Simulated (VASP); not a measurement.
CoO:

```
CELL_PARAMETERS angstrom
3.01440 0.00000 0.00000
1.50720 2.61054 0.00000
1.50720 0.87018 2.46124
ATOMIC_POSITIONS crystal
Co 0.00000 0.00000 0.00000
O 0.50000 0.50000 0.50000
```

Base run:

- Program: VASP 6.6.1
- Functional: PBEsol
- Potentials or basis: VASP PAW PBE potentials, release 64 (Co, O)
- Cutoff: 600 eV
- k mesh: 9 × 9 × 9
- Occupations: fermi-dirac, width 0.1 eV
- Spin: collinear spin, ferromagnetic start
- Starting moments: [2.78, 0.39] μB
- Fixed moment: 3 μB

Its results: pressure -10.7 GPa; site moments Co +2.61; O +0.33 μB.

Problem. The run is repeated on the same cell with these changes: fixed moment from 3 μB to 1.5 μB; moments at the start from [2.78, 0.39] to [1.52, 0.04]. What comes out?

Solution. Pressure -22.9 GPa; site moments Co +1.45; O +0.03 μB.

Caveats: the cell stands under tension; the PAW data sets were made with another functional, which shifts forces and pressure a little; the total moment is fixed, so each spin has its own Fermi level and the state may be an excited one; a cell with one magnetic atom can't hold antiferromagnetic order, which such compounds often take.

Timing: of two timed runs behind this (PBEsol single point; inputs of 2 atoms), the shorter took 21 s of wall time and the longer 28 s, on one MPI rank of Intel Xeon 8481C. Launch command: `mpirun -np 1 vasp_std > vasp.out`. The hosts were shared, so the times are rough.
